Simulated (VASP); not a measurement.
# CdS: elastic constants with LDA

The system is CdS.

```
Cd S
1.0
     0.00000    2.79822    2.79822
     2.79822    0.00000    2.79822
     2.79822    2.79822    0.00000
Cd S
1 1
Direct
  0.00000 0.00000 0.00000
  0.75000 0.75000 0.75000
```

| Item | Value |
| --- | --- |
| Program | VASP 6.6.1 |
| Task | elastic constants |
| Functional | LDA |
| Potentials or basis | VASP PAW LDA potentials, release 64 (Cd, S) |
| Cutoff | 600 eV |
| k mesh | 8 × 8 × 8 |
| Occupations | gaussian, width 0.01 eV |
| Spin | no spin polarisation |
| Dipole correction | no |
| Ions in elastic constants | relaxed |
| Further INCAR settings | ALGO = Normal; EDIFF = 1e-08; IBRION = 6; POTIM = 0.015; NSW = 1; ISIF = 3 |

```json
{"Elastic constants C11, C12, C44": "109, 98, 20 GPa", "Voigt bulk modulus": "102 GPa", "Highest phonon frequency at Γ, LO-TO splitting left out": "288 cm⁻¹"}
```

Phonon frequencies in cm⁻¹ (negative: imaginary):
```tsv
q point	frequencies
(0.000, 0.000, 0.000)	0 0 0 288 288 288
```

Elastic tensor in Voigt notation (GPa, in the Cartesian axes of the cell as first typed):
```
109  98  98   0   0   0
 98 109  98   0   0   0
 98  98 109   0   0   0
  0   0   0  20   0   0
  0   0   0   0  20   0
  0   0   0   0   0  20
```

Clamped-ion elastic tensor (GPa):
```
109  98  98   0   0   0
 98 109  98   0   0   0
 98  98 109   0   0   0
  0   0   0  84   0   0
  0   0   0   0  84   0
  0   0   0   0   0  84
```

Wall time 15 min on 1 thread of Oxide Virtual Turin-like Processor (shared host), peak memory 0.28 GiB.

On the elastic constants: the cell is under a pressure of 7.7 GPa, the mean of the first three numbers on the first "in kB" line of OUTCAR. With IBRION = 6, VASP's tables follow a convention in which the nine constants of the upper-left block (C11, C12, …, C33) lack the cell's pressure, while stability, moduli and sound speeds follow from the slopes of stress against strain, which include it. So 7.7 GPa was added to those nine, and the others, such as C44, are unchanged. That makes C11 109 GPa in place of 102, and the Voigt bulk modulus 102 GPa in place of 94.

Caveat: the cell is under stress, which shifts elastic constants.
